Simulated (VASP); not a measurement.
Write the native input for VASP 6.6.1 that does the following.

| Property | Result |
| --- | --- |
| Task | single point |
| Functional | PBEsol |
| Potentials or basis | VASP PAW PBE potentials, release 64 (Ga_d, As, Bi_d) |
| Cutoff | 500 eV |
| k mesh | 1 × 1 × 1, shifted |
| Occupations | fermi-dirac, width 0.05 eV |
| Spin | no spin polarisation |
| Dipole correction | no |
| Further INCAR settings | LREAL = Auto; ALGO = Normal; EDIFF = 1e-06; NBANDS = 356; ISYM = -1 |

The structure of Ga16Bi3As13 lies in POSCAR:

```
Ga16Bi3As13
1.0
   11.5625852636      0.0000000000      0.0000000000
    0.0000000000     11.5625852636      0.0000000000
    0.0000000000      0.0000000000     11.5625852636
Ga As Bi
32 26 6
Direct
    0.0070650000      0.0119010000      0.9889440000
    0.0095660000      0.9918240000      0.5067480000
    0.0008260000      0.5031660000      0.0191200000
    0.9971970000      0.5003040000      0.4993590000
    0.4982840000      0.0010420000      0.9981090000
    0.5075420000      0.9929360000      0.5089370000
    0.5080830000      0.4909330000      0.0071500000
    0.4996260000      0.5022040000      0.4971900000
    0.2634490000      0.2422400000      0.0072540000
    0.2415630000      0.2573470000      0.5069500000
    0.2414870000      0.7584090000      0.0079160000
    0.2548660000      0.7507340000      0.4979160000
    0.7531160000      0.2493370000      0.9984510000
    0.7400490000      0.2574130000      0.5060340000
    0.7278740000      0.7500190000      0.9983640000
    0.7531850000      0.7486880000      0.4996140000
    0.2421240000      0.9907980000      0.2428950000
    0.2545730000      0.0023450000      0.7503460000
    0.2548240000      0.5002810000      0.2533430000
    0.2500410000      0.5016030000      0.7308520000
    0.7315780000      0.9991910000      0.2492230000
    0.7518980000      0.0007250000      0.7516720000
    0.7515140000      0.5019470000      0.2533390000
    0.7420650000      0.4912780000      0.7414670000
    0.0092750000      0.2573510000      0.2432840000
    0.9879670000      0.2423610000      0.7403300000
    0.0066160000      0.7414130000      0.2636240000
    0.0095370000      0.7581550000      0.7429950000
    0.5094770000      0.2591800000      0.2441970000
    0.4984580000      0.2487600000      0.7518650000
    0.4967720000      0.7482800000      0.2522230000
    0.5080010000      0.7576410000      0.7419090000
    0.1289850000      0.1251910000      0.1224610000
    0.1248650000      0.1237610000      0.6278480000
    0.1291530000      0.6262920000      0.1351270000
    0.1252550000      0.6286300000      0.6158240000
    0.6227040000      0.1279180000      0.1197310000
    0.6251030000      0.1254360000      0.6300230000
    0.6214450000      0.6225790000      0.1305980000
    0.6255880000      0.6249970000      0.6204940000
    0.3783120000      0.3755560000      0.1279000000
    0.3785160000      0.3747440000      0.6212080000
    0.3756580000      0.8748410000      0.1248720000
    0.3757530000      0.8751350000      0.6252820000
    0.8730940000      0.3753460000      0.1288390000
    0.8714950000      0.3746070000      0.6211290000
    0.8761110000      0.8755500000      0.6252220000
    0.3780110000      0.1233150000      0.8747500000
    0.3756710000      0.6250710000      0.3758190000
    0.8728360000      0.1259800000      0.8716920000
    0.8747460000      0.6226990000      0.3782010000
    0.1250990000      0.3801500000      0.3757050000
    0.1285810000      0.8710930000      0.3775260000
    0.1284710000      0.8812540000      0.8726250000
    0.6252040000      0.3804300000      0.3755120000
    0.6257350000      0.3701970000      0.8746600000
    0.6225320000      0.8696180000      0.3780620000
    0.6213640000      0.8807990000      0.8716950000
    0.8766120000      0.8735940000      0.1232830000
    0.3753600000      0.1249510000      0.3746520000
    0.3763030000      0.6264440000      0.8758060000
    0.8751440000      0.1255530000      0.3762080000
    0.8726160000      0.6258520000      0.8735130000
    0.1250130000      0.3716040000      0.8746890000
```

One way to write it, as run:

INCAR

```
PREC = Accurate
ENCUT = 500
EDIFF = 1E-6
ISMEAR = -1
SIGMA = 0.05
LREAL = Auto
LASPH = True
NELM = 120
ALGO = Normal
ISIF = 2
LWAVE = False
LCHARG = False
GGA = PS
NBANDS = 356
ISYM = -1
GGA_COMPAT = False
```

KPOINTS

```
explicit points
1
Reciprocal
  0.25000000   0.25000000   0.25000000 1
```

Potentials or basis: VASP PAW PBE potentials, release 64 (Ga_d, As, Bi_d).

Run with:

```console
$ cat potpaw_PBE.64/Ga_d/POTCAR potpaw_PBE.64/As/POTCAR potpaw_PBE.64/Bi_d/POTCAR > POTCAR
$ mpirun -np 1 vasp_std > vasp.out
```

Results of the run:

| Quantity | Value |
| --- | --- |
| Pressure | 0.1 GPa |
| Largest force | 0.018 eV/Å |
| Band gap on the k mesh | 0.79 eV |

Caveat: the PAW data sets were made with another functional, which shifts forces and pressure a little; spin-orbit coupling is left out, which moves the levels of the heavy elements; a shifted mesh leaves out Γ, where band edges can lie.

Wall time 42 min on 1 thread of Intel Xeon 8259CL, with other jobs on the host, peak memory 1.3 GiB.
